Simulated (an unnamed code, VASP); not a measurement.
One calculation of Be2C, two programs

The input INCAR:

```
SYSTEM = Be2C
ALGO     = Normal         ! electronic algorithm
EDIFF    = 1E-6           ! SCF threshold, eV
ENCUT    = 600            ! plane-wave cutoff, eV
GGA      = RP             ! functional
GGA_COMPAT= .False.      
ISIF     = 2              ! what is computed and relaxed
ISMEAR   = 0              ! smearing method
LASPH    = .True.         ! aspherical terms in the spheres
LCHARG   = .False.        ! write CHGCAR
LREAL    = .False.        ! projectors in reciprocal space
LWAVE    = .False.        ! write WAVECAR
NBANDS   = 11             ! bands
NELM     = 120            ! most SCF steps
PREC     = Accurate       ! precision mode
SIGMA    = 0.05           ! smearing width, eV
```

KPOINTS

```
k-points
0
Gamma
  11 11 11
  0 0 0
```

Contents of POSCAR:

```
Be2C
1.0
    3.0617723600      0.0000000000      0.0000000000
    1.5308861800      2.6515726444      0.0000000000
    1.5308861800      0.8838575481      2.4999266635
C Be
1 2
Direct
    0.0000000000      0.0000000000      0.0000000000
    0.7500000000      0.7500000000      0.7500000000
    0.2500000000      0.2500000000      0.2500000000
```

File input.yaml:

```yaml
crystal:
  lattice:
    - [3.06177236, 0.0, 0.0]
    - [1.53088618, 2.6515726444, 0.0]
    - [1.53088618, 0.8838575481, 2.4999266635]
  atoms:
    - { symbol: C, position: [0.0, 0.0, 0.0] }
    - { symbol: Be, position: [0.75, 0.75, 0.75] }
    - { symbol: Be, position: [0.25, 0.25, 0.25] }
hamiltonian:
  xc: rpbe
  pseudopotentials: { kind: paw }
kpoints:
  mp_grid: { grid: [11, 11, 11] }
scf:
  occupations: { method: gaussian, width: 0.05 }
output:
  forces: true
  stress: true
  eigenvalues: true
  write_density: true
  write_potential: true
  elf: true
  volumetric_format: npy
```

Alike in both runs: task single point; functional RPBE; k mesh 11 × 11 × 11; occupations gaussian, width 0.05 eV; no spin polarisation.

|  | VASP | unnamed code |
| --- | --- | --- |
| version | VASP 6.6.1 | unnamed code |
| potentials or method | VASP PAW PBE potentials, release 64 (C, Be) | unnamed-code PAW |
| plane-wave cutoff (eV) | 600 | 420 |
| valence electrons in the cell | 8 | 8 |

|  | VASP | unnamed code | unnamed code less VASP |
| --- | --- | --- | --- |
| gap on the k mesh at the Fermi level (eV) | 1.24 | 1.26 | +0.018 |
| least direct gap on the mesh (eV) | 4.19 | 4.19 | +0.007 |
| pressure (GPa) | 4.1 | 4.0 | -0.08 |

VASP's potentials were made for PBE, not for RPBE.

Noted on the unnamed code's run: odd divisions of the mesh miss points on the zone boundary, where band edges often lie, so the gap on the mesh can be too wide.

How long it took:

- unnamed code: 1.4 s of wall time on 1 thread of an Intel Xeon at 2.3 GHz, started by `dft run input.yaml --threads 1 --pin off --max-ram 3584MiB --backend cpu --events-out ev --progress --plain --runs-dir out`.

Each time is that of a single run on a shared host, so it is rough. A run may also have computed things that aren't shown. The unnamed code was a development build.
